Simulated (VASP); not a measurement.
# TiNb2Te4 (P6/mmm) in VASP: single point with PBE

Aim: the single point of TiNb2Te4 with PBE.

All numbers are computed with VASP 6.6.1; they aren't measurements. Logs are shortened: lines on timing, memory, paths and dates and some standing lists are left out, and cuts for length are marked.

## 1. The cell of the first run

Symmetry: P6/mmm, No. 191, hexagonal system. The conventional cell has a = 4.914 Å, b = 4.914 Å, c = 9.704 Å, α = 90.00°, β = 90.00°, γ = 120.00°. Within 3.4 Å of Ti (site symmetry 6/mmm) lie 2 Te at 2.56 Å and 6 Nb at 2.84 Å. Nb (site symmetry -6m2) has 3 Ti at 2.84 Å and 3 Nb at 2.84 Å and 6 Te at 3.82 Å within 3.9 Å. Within 3.7 Å of Te (site symmetry -6m2) lie 9 Te at 2.84 to 3.65 Å. Within 3.4 Å of Te (site symmetry 6mm) lie 1 Ti at 2.56 Å.

The cell was generated, and may not be a known phase.

## 2. Single point, PBE

File INCAR:

```
SYSTEM = TiNb2Te4
ALGO = Normal ; EDIFF = 1E-6
ENCUT = 500 ; GGA = PE
GGA_COMPAT = .False. ; ISIF = 2
ISMEAR = 0 ; LASPH = .True.
LCHARG = .False. ; LREAL = .False.
LWAVE = .False. ; NBANDS = 40
NELM = 120 ; PREC = Accurate
SIGMA = 0.2
```

File KPOINTS:

```
k-points
0
Gamma
  4 4 2
  0 0 0
```

File POSCAR:

```
TiNb2Te4
1.0
    4.9143095503     -0.0000000027      0.0000000000
   -2.4571547728      4.2559169140      0.0000000000
    0.0000000000      0.0000000000      9.7044091170
Ti Nb Te
1 2 4
Direct
    0.0000000000      0.0000000000      0.0000000000
    0.3333333333      0.6666666667      0.0000000000
    0.6666666667      0.3333333333      0.0000000000
    0.3333333333      0.6666666667      0.5000000000
    0.6666666667      0.3333333333      0.5000000000
    0.0000000000      0.0000000000      0.7363688159
    0.0000000000      0.0000000000      0.2636311841
```

Potentials or basis: VASP PAW PBE potentials, release 64 (Ti_sv, Nb_sv, Te).

Run with:

```console
$ cat potpaw_PBE.64/Ti_sv/POTCAR potpaw_PBE.64/Nb_sv/POTCAR potpaw_PBE.64/Te/POTCAR > POTCAR
$ mpirun -np 1 vasp_std > vasp.out
```

OUTCAR:

```text
SYSTEM = TiNb2Te4
   EDIFF = 1E-6
   ENCUT = 500
   GGA = PE
   ISIF = 2
   ISMEAR = 0
   LASPH = .True.
   LREAL = .False.
   NELM = 120
   PREC = Accurate

 ion  position               nearest neighbor table
   1  0.000  0.000  0.000-   6 2.56   7 2.56   2 2.84   3 2.84   3 2.84   2 2.84   3 2.84   2 2.84

   2  0.333  0.667  0.000-   1 2.84   3 2.84   3 2.84   1 2.84   1 2.84   3 2.84
   3  0.667  0.333  0.000-   1 2.84   2 2.84   2 2.84   1 2.84   1 2.84   2 2.84
   4  0.333  0.667  0.500-   5 2.84   5 2.84   5 2.84   7 3.65   6 3.65   7 3.65   6 3.65   7 3.65
                             6 3.65
   5  0.667  0.333  0.500-   4 2.84   4 2.84   4 2.84   7 3.65   6 3.65   6 3.65   7 3.65   6 3.65
                             7 3.65
   6  0.000  0.000  0.736-   1 2.56   4 3.65   5 3.65   5 3.65   4 3.65   5 3.65   4 3.65
   7  0.000  0.000  0.264-   1 2.56   4 3.65   5 3.65   5 3.65   4 3.65   5 3.65   4 3.65

  LATTYP: Found a hexagonal cell.
 ALAT       =     4.9143095503
 C/A-ratio  =     1.9747248352

  Lattice vectors:

 A1 = (   4.9143095503,  -0.0000000027,   0.0000000000)
 A2 = (  -2.4571547728,   4.2559169140,   0.0000000000)
 A3 = (   0.0000000000,   0.0000000000,   9.7044091170)

Analysis of symmetry for initial positions (statically):
=====================================================================
 Subroutine PRICEL returns:
 Original cell was already a primitive cell.

 Routine SETGRP: Setting up the symmetry group for a
 hexagonal supercell.

 Subroutine GETGRP returns: Found 24 space group operations
 (whereof 24 operations were pure point group operations)
 out of a pool of 24 trial point group operations.

The static configuration has the point symmetry D_6h.

Analysis of symmetry for dynamics (positions and initial velocities):
=====================================================================
 Subroutine PRICEL returns:
 Original cell was already a primitive cell.

 Routine SETGRP: Setting up the symmetry group for a
 hexagonal supercell.

 Subroutine GETGRP returns: Found 24 space group operations
 (whereof 24 operations were pure point group operations)
 out of a pool of 24 trial point group operations.

The dynamic configuration has the point symmetry D_6h.

 Subroutine INISYM returns: Found 24 space group operations
 (whereof 24 operations are pure point group operations),
 and found     1 'primitive' translations

----------------------------------------------------------------------------------------

                                     Primitive cell

  volume of cell :     202.9667

  direct lattice vectors                    reciprocal lattice vectors
     4.914309550 -0.000000003  0.000000000     0.203487385  0.117483496  0.000000000
    -2.457154773  4.255916914  0.000000000     0.000000000  0.234966993  0.000000000
     0.000000000  0.000000000  9.704409117     0.000000000  0.000000000  0.103045944

  length of vectors
     4.914309550  4.914309550  9.704409117     0.234966993  0.234966993  0.103045944

  position of ions in fractional coordinates (direct lattice)
     0.000000000  0.000000000  0.000000000
     0.333333333  0.666666667  0.000000000
     0.666666667  0.333333333  0.000000000
     0.333333333  0.666666667  0.500000000
     0.666666667  0.333333333  0.500000000
     0.000000000  0.000000000  0.736368816
     0.000000000  0.000000000  0.263631184

  ion indices of the primitive-cell ions
   primitive index   ion index
                 1           1
                 2           2
                 3           3
                 4           4
                 5           5
                 6           6
                 7           7

----------------------------------------------------------------------------------------

 KPOINTS: k-points

Automatic generation of k-mesh.
 Grid dimensions read from file:
 generate k-points for:    4    4    2

 Generating k-lattice:

  Cartesian coordinates                     Fractional coordinates (reciprocal lattice)
     0.050871846  0.029370874  0.000000000     0.250000000  0.000000000  0.000000000
     0.000000000  0.058741748  0.000000000     0.000000000  0.250000000  0.000000000
     0.000000000  0.000000000  0.051522972     0.000000000  0.000000000  0.500000000

  Length of vectors
     0.058741748  0.058741748  0.051522972

  Shift w.r.t. Gamma in fractional coordinates (k-lattice)
     0.000000000  0.000000000  0.000000000

 Subroutine IBZKPT returns following result:
 ===========================================

 Found      8 irreducible k-points:

 Following reciprocal coordinates:
            Coordinates               Weight
  0.000000  0.000000  0.000000      1.000000
  0.250000 -0.000000  0.000000      6.000000
  0.500000 -0.000000  0.000000      3.000000
  0.250000  0.250000  0.000000      6.000000
  0.000000  0.000000  0.500000      1.000000
  0.250000 -0.000000  0.500000      6.000000
  0.500000 -0.000000  0.500000      3.000000
  0.250000  0.250000  0.500000      6.000000
   k-points           NKPTS =      8   k-points in BZ     NKDIM =      8   number of bands    NBANDS=     40
   number of dos      NEDOS =    301   number of ions     NIONS =      7
   total plane-waves  NPLWV =  93312
   dimension x,y,z NGX =    36 NGY =   36 NGZ =   72
   dimension x,y,z NGXF=    72 NGYF=   72 NGZF=  144
   ions per type =               1   2   4
   NGX,Y,Z   is equivalent  to a cutoff of  12.18, 12.18, 12.33 a.u.
   NGXF,Y,Z  is equivalent  to a cutoff of  24.36, 24.36, 24.67 a.u.
 SYSTEM =  TiNb2Te4
   PREC   = accura    normal or accurate (medium, high low for compatibility)
   ISTART =      0    job   : 0-new  1-cont  2-samecut
   ICHARG =      2    charge: 1-file 2-atom 10-const
   ISPIN  =      1    spin polarized calculation?
   LNONCOLLINEAR =      F non collinear calculations
   LSORBIT =      F    spin-orbit coupling
   LASPH  =      T    aspherical Exc in radial PAW
   ENCUT  =  500.0 eV  36.75 Ry    6.06 a.u.   8.96  8.96 17.69*2*pi/ulx,y,z
   NELM   =    120;   NELMIN=  2; NELMDL= -5     # of ELM steps
   EDIFF  = 0.1E-05   stopping-criterion for ELM
   LREAL  =      F    real-space projection
   EDIFFG = 0.1E-04   stopping-criterion for IOM
   NSW    =      0    number of steps for IOM
   IBRION =     -1    ionic relax: 0-MD 1-quasi-New 2-CG
   NFREE  =      0    steps in history (QN), initial steepest desc. (CG)
   ISIF   =      2    stress and relaxation
   ISYM   =      2    0-nonsym 1-usesym 2-fastsym
   POTIM  = 0.5000    time-step for ionic-motion
   TEBEG  =    0.0;   TEEND  =   0.0 temperature during run
   PSTRESS=    0.0 pullay stress
   NELECT =      62.0000    total number of electrons
   NUPDOWN=      -1.0000    fix difference up-down
   EMIN   =  10.00;   EMAX   =-10.00  energy-range for DOS
   EFERMI =   0.00;   METHOD = LEGACY
   ISMEAR =     0;   SIGMA  =   0.20  broadening in eV -4-tet -1-fermi 0-gaus
   EFERMI_NEDOS =   21; number of points for ismear=-14 and -15
   IALGO  =     38    algorithm
   IMIX   =      4    mixing-type and parameters
     AMIX     =   0.40;   BMIX     =  1.00
     AMIX_MAG =   1.60;   BMIX_MAG =  1.00
  volume/ion in A,a.u.               =      29.00       195.67
  Fermi-wavevector in a.u.,A,eV,Ry     =   1.102547  2.083512 16.539379  1.215610
  Thomas-Fermi vector in A             =   2.238992
   LORBIT       =      0    0 simple, 1 ext, 2 COOP (PROOUT), +10 PAW based schemes
   GGA     = PE    functional components
   LHFCALC =     F    Hartree Fock is set to
   AEXX    =    0.0000 exact exchange contribution
   IVDW    =     0    specifies the selected vdW correction
   LEPSILON=     F    determine dielectric tensor
   LRPA    =     F    only Hartree local field effects (RPA)
 non-spin polarized calculation
 Gauss-broadening in eV      SIGMA  =   0.20
  energy-cutoff  :      500.00
  volume of cell :      202.97
 maximum number of plane-waves:      5183
 NGX is ok and might be reduce to    36

 number of electron      62.0000004 magnetization

 Free energy of the ion-electron system (eV)
  ---------------------------------------------------
  ext. energy  EPLUGINS =         0.00000000
  ---------------------------------------------------
  free energy    TOTEN  =       -36.46049087 eV

  energy without entropy =      -36.28632169  energy(sigma->0) =      -36.37340628

 E-fermi :   6.6401     XC(G=0):  -9.6618

 val. band max:        6.6382988335   @ k =   0.2500   0.2500   0.0000
 cond. band min:       6.6906247636   @ k =   0.2500   0.2500   0.5000
 fundamental gap:      0.0523259301
 Fermi energy:         6.6400770836

 k-point     1 :       0.0000    0.0000    0.0000
  band No.  band energies     occupation
      1     -50.0107      2.00000
      2     -48.5638      2.00000
      3     -48.4021      2.00000
      4     -26.4030      2.00000
      5     -26.3162      2.00000
      6     -26.3162      2.00000
[... 32 lines left out ...]
     39       7.8521      0.00000
     40       7.8532      0.00000

 k-point     2 :       0.2500   -0.0000    0.0000
  band No.  band energies     occupation
      1     -50.0089      2.00000
      2     -48.5453      2.00000
      3     -48.4236      2.00000
      4     -26.4013      2.00000
      5     -26.3333      2.00000
      6     -26.3068      2.00000
[... 32 lines left out ...]
     39       8.1248      0.00000
     40       8.2450      0.00000

 k-point     3 :       0.5000   -0.0000    0.0000
  band No.  band energies     occupation
      1     -50.0070      2.00000
      2     -48.5141      2.00000
      3     -48.4577      2.00000
      4     -26.3997      2.00000
      5     -26.3500      2.00000
      6     -26.2856      2.00000
[... 32 lines left out ...]
     39       8.6355      0.00000
     40       8.7650      0.00000

 k-point     4 :       0.2500    0.2500    0.0000
  band No.  band energies     occupation
      1     -50.0070      2.00000
      2     -48.5135      2.00000
      3     -48.4583      2.00000
      4     -26.3997      2.00000
      5     -26.3275      2.00000
      6     -26.3023      2.00000
[... 32 lines left out ...]
     39       8.5533      0.00000
     40       8.6871      0.00000

 k-point     5 :       0.0000    0.0000    0.5000
  band No.  band energies     occupation
      1     -50.0107      2.00000
      2     -48.5638      2.00000
      3     -48.4021      2.00000
      4     -26.4030      2.00000
      5     -26.3162      2.00000
      6     -26.3162      2.00000
[... 32 lines left out ...]
     39       8.1491      0.00000
     40       8.5214      0.00000

 k-point     6 :       0.2500   -0.0000    0.5000
  band No.  band energies     occupation
      1     -50.0089      2.00000
      2     -48.5453      2.00000
      3     -48.4236      2.00000
      4     -26.4013      2.00000
      5     -26.3333      2.00000
      6     -26.3068      2.00000
[... 32 lines left out ...]
     39       7.9098      0.00000
     40       8.2676      0.00000

 k-point     7 :       0.5000   -0.0000    0.5000
  band No.  band energies     occupation
      1     -50.0070      2.00000
      2     -48.5141      2.00000
      3     -48.4577      2.00000
      4     -26.3997      2.00000
      5     -26.3500      2.00000
      6     -26.2856      2.00000
[... 32 lines left out ...]
     39       8.6441      0.00000
     40       8.6729      0.00000

 k-point     8 :       0.2500    0.2500    0.5000
  band No.  band energies     occupation
      1     -50.0070      2.00000
      2     -48.5135      2.00000
      3     -48.4583      2.00000
      4     -26.3997      2.00000
      5     -26.3275      2.00000
      6     -26.3023      2.00000
[... 32 lines left out ...]
     39       8.4749      0.00000
     40       8.5590      0.00000

------------------------ aborting loop because EDIFF is reached ----------------------------------------

  FORCE on cell =-STRESS in cart. coord.  units (eV):
  Direction    XX          YY          ZZ          XY          YZ          ZX
  --------------------------------------------------------------------------------------
  -------------------------------------------------------------------------------------
  Total       -0.0459588     -0.0459588     -0.1239934     -0.0000000     -0.0000000      0.0000000
  in kB       -0.3627894     -0.3627894     -0.9787785     -0.0000000     -0.0000000      0.0000000
  external PRESSURE =      -0.5681191 kB  Pullay stress =       0.0000000 kB

 VOLUME and BASIS-vectors are now :
 -----------------------------------------------------------------------------
  energy-cutoff  :      500.00
  volume of cell :      202.97
      direct lattice vectors                 reciprocal lattice vectors
     4.914309550 -0.000000003  0.000000000     0.203487385  0.117483496  0.000000000
    -2.457154773  4.255916914  0.000000000     0.000000000  0.234966993  0.000000000
     0.000000000  0.000000000  9.704409117     0.000000000  0.000000000  0.103045944

 POSITION                                       TOTAL-FORCE (eV/Angst)
 -----------------------------------------------------------------------------------
      0.00000      0.00000      0.00000         0.000000      0.000000      0.000000
      0.00000      2.83728      0.00000        -0.000000      0.000000      0.000000
      2.45715      1.41864      0.00000         0.000000     -0.000000      0.000000
      0.00000      2.83728      4.85220        -0.000000      0.000000     -0.000000
      2.45715      1.41864      4.85220         0.000000     -0.000000      0.000000
      0.00000      0.00000      7.14602         0.000000      0.000000      0.056962
      0.00000      0.00000      2.55838         0.000000      0.000000     -0.056962
 -----------------------------------------------------------------------------------
    total drift:                                0.000000      0.000000      0.000000

  FREE ENERGIE OF THE ION-ELECTRON SYSTEM (eV)
  ---------------------------------------------------
  free  energy   TOTEN  =       -36.4604908672 eV

  energy  without entropy=      -36.2863216922  energy(sigma->0) =      -36.37340628
```

It took 79 s on 1 thread of Intel Xeon 8481C, shared host; peak memory 0.32 GiB.

What came out:

```yaml
Free_energy: -36.4605 eV
Pressure: -0.1 GPa
Largest_force: 0.057 eV/Å
Band_gap_on_the_k_mesh: zero (bands 31 and 32 overlap by 0.44 eV)
```

Forces in eV/Å, atoms in the order of the input:
```
Ti   0.000  0.000  0.000
Nb   0.000  0.000  0.000
Nb   0.000  0.000  0.000
Te   0.000  0.000  0.000
Te   0.000  0.000  0.000
Te   0.000  0.000  0.057
Te   0.000  0.000 -0.057
```

Levels at points of the mesh, in eV from the Fermi level:
| k point | band 29 | band 30 | band 31 | band 32 | band 33 | band 34 |
| --- | --- | --- | --- | --- | --- | --- |
| (0.00, 0.00, 0.00) | -0.78 | -0.78 | -0.25 | -0.13 | -0.13 | 0.33 |
| (0.50, 0.00, 0.00) | -1.04 | -0.85 | -0.50 | -0.30 | 0.40 | 0.52 |
| (0.00, 0.00, 0.50) | -0.56 | -0.56 | -0.14 | -0.14 | -0.02 | -0.02 |
| (0.50, 0.00, 0.50) | -0.90 | -0.55 | -0.50 | 0.13 | 0.51 | 0.62 |

Caveat: the k points lie up to 0.37 Å⁻¹ apart; spin-orbit coupling is left out, which moves the levels of the heavy elements.

The gap in the log of VASP goes by the Fermi energy; the results here count the filled bands.